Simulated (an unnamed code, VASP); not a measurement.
# Two plane-wave programs on MgB2H8

File POSCAR:

```
MgB2H8
1.0
   -4.1681050000      4.1681050000      4.3802100000
    4.1681050000     -4.1681050000      4.3802100000
    4.1681050000      4.1681050000     -4.3802100000
Mg B H
2 4 16
Direct
    0.7500000000      0.2500000000      0.5000000000
    0.0000000000      0.0000000000      0.0000000000
    0.3923570000      0.1688510000      0.2235060000
    0.9453450000      0.1688510000      0.7764940000
    0.8311490000      0.6076430000      0.7764940000
    0.8311490000      0.0546550000      0.2235060000
    0.0496160000      0.3055870000      0.7440290000
    0.6944130000      0.4384420000      0.7440290000
    0.6944130000      0.9503840000      0.2559710000
    0.5615580000      0.3055870000      0.2559710000
    0.9974250000      0.2708130000      0.9756660000
    0.2951470000      0.0217590000      0.0243340000
    0.7291870000      0.0025750000      0.0243340000
    0.9782410000      0.7048530000      0.9756660000
    0.2951470000      0.2708130000      0.2733880000
    0.9974250000      0.0217590000      0.7266120000
    0.7291870000      0.7048530000      0.7266120000
    0.9782410000      0.0025750000      0.2733880000
    0.7424910000      0.0808260000      0.6616650000
    0.4191610000      0.0808260000      0.3383350000
    0.9191740000      0.2575090000      0.3383350000
    0.9191740000      0.5808390000      0.6616650000
```

The input INCAR.step1:

```
ALGO = Normal
EDIFF = 1E-4
ENCUT = 520
GGA = PE
ISMEAR = -1
LASPH = T
LCHARG = F
LREAL = Auto
LWAVE = T
NBANDS = 33
NELM = 100
PREC = Accurate
SIGMA = 0.02
```

File INCAR.step2:

```
ALGO = Normal
EDIFF = 1E-8
ENCUT = 520
ISIF = 2
ISMEAR = -1
ISTART = 1
LASPH = T
LCHARG = F
LEFG = T
LMIXTAU = T
LREAL = Auto
LWAVE = F
METAGGA = R2SCAN
NBANDS = 33
NELM = 100
PREC = Accurate
SIGMA = 0.02
```

File KPOINTS:

```
k-points
0
Gamma
  5 5 5
```

Input for the unnamed code:

```yaml
crystal:
  lattice:
    - [-4.168105, 4.168105, 4.38021]
    - [4.168105, -4.168105, 4.38021]
    - [4.168105, 4.168105, -4.38021]
  atoms:
    - { symbol: Mg, position: [0.75, 0.25, 0.5] }
    - { symbol: Mg, position: [0.0, 0.0, 0.0] }
    - { symbol: B, position: [0.392357, 0.168851, 0.223506] }
    - { symbol: B, position: [0.945345, 0.168851, 0.776494] }
    - { symbol: B, position: [0.831149, 0.607643, 0.776494] }
    - { symbol: B, position: [0.831149, 0.054655, 0.223506] }
    - { symbol: H, position: [0.049616, 0.305587, 0.744029] }
    - { symbol: H, position: [0.694413, 0.438442, 0.744029] }
    - { symbol: H, position: [0.694413, 0.950384, 0.255971] }
    - { symbol: H, position: [0.561558, 0.305587, 0.255971] }
    - { symbol: H, position: [0.997425, 0.270813, 0.975666] }
    - { symbol: H, position: [0.295147, 0.021759, 0.024334] }
    - { symbol: H, position: [0.729187, 0.002575, 0.024334] }
    - { symbol: H, position: [0.978241, 0.704853, 0.975666] }
    - { symbol: H, position: [0.295147, 0.270813, 0.273388] }
    - { symbol: H, position: [0.997425, 0.021759, 0.726612] }
    - { symbol: H, position: [0.729187, 0.704853, 0.726612] }
    - { symbol: H, position: [0.978241, 0.002575, 0.273388] }
    - { symbol: H, position: [0.742491, 0.080826, 0.661665] }
    - { symbol: H, position: [0.419161, 0.080826, 0.338335] }
    - { symbol: H, position: [0.919174, 0.257509, 0.338335] }
    - { symbol: H, position: [0.919174, 0.580839, 0.661665] }
kpoints:
  mp_grid: { grid: [5, 5, 5] }
scf:
  occupations: { method: fermi_dirac, width: 0.02 }
hamiltonian:
  xc: r2scan
  pseudopotentials: { kind: paw }
output:
  forces: true
  stress: true
  populations: true
  efg:
    quadrupole_moments_barn: { Mg: 0.1994, B: 0.04059, H: 0.00285783 }
    contact_densities: true
  write_density: true
  write_potential: true
  elf: true
  volumetric_format: npy
```

Alike in both runs: task electric field gradients; functional r2SCAN; k mesh 5 × 5 × 5; occupations fermi-dirac, width 0.02 eV; no spin polarisation.

```csv
,VASP,unnamed code
version,VASP 6.6.1,unnamed code
potentials or method,"VASP PAW PBE potentials, release 64 (Mg, B, H)","plane-wave PAW, scalar-relativistic"
plane-wave cutoff (eV),520,500
valence electrons in the cell,32,48
```

|  | VASP | unnamed code | unnamed code less VASP |
| --- | --- | --- | --- |
| gap on the k mesh at the Fermi level (eV) | 7.01 | 7.01 | -0.006 |
| pressure (GPa) | -0.6 | -0.4 | +0.15 |
| traceless stress, the component that is largest in VASP (GPa) | -0.26 | -0.27 | -0.014 |
| rms of the force components (eV/Å) | 0.114 | 0.121 | +0.0070 |
| size of Vzz on the site where it differs most (V/Å²) | 10.1 | 12.7 | +2.63 |

VASP's potentials were made for PBE, not for r2SCAN. Atom by atom the forces differ by 0.012 eV/Å (rms over components). The functional is the same, so the differences come from potentials, cutoffs and numerics. VASP's potentials hold 32 valence electrons a cell and the unnamed code's 48, so a difference there can come from the potentials and not from the codes. The unnamed code's warnings: xc potential rough in thin density.

How long it took:

|  | unnamed code | VASP |
| --- | --- | --- |
| wall time | 119 s | not given |
| run on | 1 thread | 1 core |
| processor | Arm Neoverse N1 | AMD EPYC 9R45 (Zen 5) |
| launch command | `dft run input.yaml --threads 1 --pin off --max-ram 2560MiB --backend cpu --events-out ev --progress --plain --runs-dir out` | `mpirun -np 1 vasp_std > vasp.out` |

Each time is that of a single run on a shared host, so it is rough. A time includes anything else that the run computed. The unnamed code was a development build.
